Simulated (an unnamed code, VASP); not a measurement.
## Two plane-wave programs on K4BeCl3

INCAR

```
SYSTEM = K4BeCl3
PREC = Accurate ; ENCUT = 600
EDIFF = 1E-7 ; ISMEAR = 0
SIGMA = 0.1 ; LREAL = .FALSE.
LASPH = .TRUE. ; NELM = 60
ALGO = Normal ; ISIF = 3
LWAVE = .FALSE. ; LCHARG = .FALSE.
GGA = PE ; IBRION = 2
NSW = 100 ; EDIFFG = -0.01
```

The input KPOINTS:

```
regular mesh
0
G
  8 8 8
  0 0 0
```

Contents of POSCAR:

```
K4BeCl3
1.0
   -3.8929618272      3.8929618272      3.8929618272
    3.8929618272     -3.8929618272      3.8929618272
    3.8929618272      3.8929618272     -3.8929618272
K Be Cl
4 1 3
Direct
    0.5000000000      0.5000000000      0.5000000000
    0.0000000000      0.0000000000      0.5000000000
    0.0000000000      0.5000000000      0.0000000000
    0.5000000000      0.0000000000      0.0000000000
    0.0000000000      0.0000000000      0.0000000000
    0.0000000000      0.5000000000      0.5000000000
    0.5000000000      0.0000000000      0.5000000000
    0.5000000000      0.5000000000      0.0000000000
```

Input for the unnamed code:

```yaml
crystal:
  lattice:
    - [-3.8929618272, 3.8929618272, 3.8929618272]
    - [3.8929618272, -3.8929618272, 3.8929618272]
    - [3.8929618272, 3.8929618272, -3.8929618272]
  atoms:
    - { symbol: K, position: [0.5, 0.5, 0.5] }
    - { symbol: K, position: [0.0, 0.0, 0.5] }
    - { symbol: K, position: [0.0, 0.5, 0.0] }
    - { symbol: K, position: [0.5, 0.0, 0.0] }
    - { symbol: Be, position: [0.0, 0.0, 0.0] }
    - { symbol: Cl, position: [0.0, 0.5, 0.5] }
    - { symbol: Cl, position: [0.5, 0.0, 0.5] }
    - { symbol: Cl, position: [0.5, 0.5, 0.0] }
basis:
  ecutwfc: 420
kpoints:
  mp_grid: { grid: [8, 8, 8] }
hamiltonian:
  xc: pbe
scf:
  occupations: { method: gaussian, width: 0.1 }
output:
  forces: true
  stress: true
  eigenvalues: true
  write_density: true
  write_potential: true
  elf: true
  volumetric_format: npy
relax:
  adjacent_minimum: "off"
  f_tol: 0.01
  max_steps: 80
  cell: { stress_tol: 0.05 }
```

Alike in both runs: task relaxation of cell and atoms; functional PBE; k mesh 8 × 8 × 8; occupations gaussian, width 0.1 eV; no spin polarisation.

```csv
,VASP,unnamed code
version,VASP 6.6.1,unnamed code
potentials or method,"VASP PAW PBE potentials, release 64 (K_sv, Be, Cl)","scalar-relativistic, plane waves, PAW"
plane-wave cutoff (eV),600,420
valence electrons in the cell,59,59
```

VASP gave:

* gap on the k mesh at the Fermi level, each at its own relaxed structure (eV): none
* relaxed volume (Å³/atom): 30.04
* relaxed length of the cell vector where the two differ most in proportion (Å): 6.783

Question: Estimate the unnamed code's values.

Answer: gap on the k mesh at the Fermi level, each at its own relaxed structure (eV): none; relaxed volume (Å³/atom): 29.96; relaxed length of the cell vector where the two differ most in proportion (Å): 6.778.

A gap of «none» marks a metal or a gap that the smearing closes.

Cost of the runs:

- unnamed code: 56 s of wall time on 1 thread of an Arm Neoverse V2, started by `dft run input.yaml --threads 1 --pin off --max-ram 2048MiB --backend cpu --events-out ev --progress --plain --runs-dir out`.

Each run was timed once on a host shared with other jobs, which can slow it. The unnamed code's time covers its whole relaxation, of 4 steps. The unnamed code was a development build.
